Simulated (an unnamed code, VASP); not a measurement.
**Two plane-wave programs on LaF2**

File INCAR:

```
PREC = Accurate ; ENCUT = 1350
EDIFF = 1E-7 ; ISMEAR = 0
SIGMA = 0.05 ; LREAL = F
LASPH = T ; NELM = 200
ALGO = Normal ; ISIF = 3
LWAVE = F ; LCHARG = F
GGA = PS ; IBRION = 2
NSW = 80 ; EDIFFG = -0.01
GGA_COMPAT = F ; NELMIN = 4
LMAXMIX = 6
```

KPOINTS

```
regular mesh
0
Gamma
  10 10 6
```

The input POSCAR:

```
LaF2
1.0
    3.3450635172      0.0000000000      0.0000000000
   -1.6725317586      2.8969099832      0.0000000000
    0.0000000000      0.0000000000      5.3962817117
La F
1 2
Direct
    0.0000000000      0.0000000000      0.0000000000
    0.3333333333      0.6666666667      0.2520000000
    0.6666666667      0.3333333333      0.7480000000
```

Input for the unnamed code:

```yaml
crystal:
  lattice:
    - [3.3450635172, 0.0, 0.0]
    - [-1.6725317586, 2.8969099832, 0.0]
    - [0.0, 0.0, 5.3962817117]
  atoms:
    - { symbol: La, position: [0.0, 0.0, 0.0] }
    - { symbol: F, position: [0.3333333333, 0.6666666667, 0.252] }
    - { symbol: F, position: [0.6666666667, 0.3333333333, 0.748] }
basis:
  ecutwfc: 420
  ecutrho_ratio: 4
kpoints:
  mp_grid: { grid: [10, 10, 6] }
hamiltonian:
  xc: pbesol
scf:
  occupations: { method: gaussian, width: 0.05 }
output:
  forces: true
  stress: true
  eigenvalues: true
relax:
  f_tol: 0.01
  max_steps: 60
  cell: { stress_tol: 0.04 }
```

Alike in both runs: task relaxation of cell and atoms; functional PBEsol; k mesh 10 × 10 × 6; occupations gaussian, width 0.05 eV; no spin polarisation.

|  | VASP | unnamed code |
| --- | --- | --- |
| version | VASP 6.6.1 | unnamed code |
| potentials or method | VASP PAW PBE potentials, release 64 (La, F_h) | scalar-relativistic, plane waves, PAW |
| plane-wave cutoff (eV) | 1350 | 420 |
| valence electrons in the cell | 25 | 25 |

|  | VASP | unnamed code | unnamed code less VASP |
| --- | --- | --- | --- |
| gap on the k mesh at the Fermi level, each at its own relaxed structure (eV) | none | none | - |
| relaxed volume (Å³/atom) | 18.34 | 19.01 | +0.673 |
| relaxed length of the cell vector where the two differ most in proportion (Å) | 4.999 | 5.147 | +0.1487 |

VASP's potentials were made for PBE, not for PBEsol. A gap of «none» marks a metal or a gap that the smearing closes.

Neither program's run includes spin-orbit coupling.
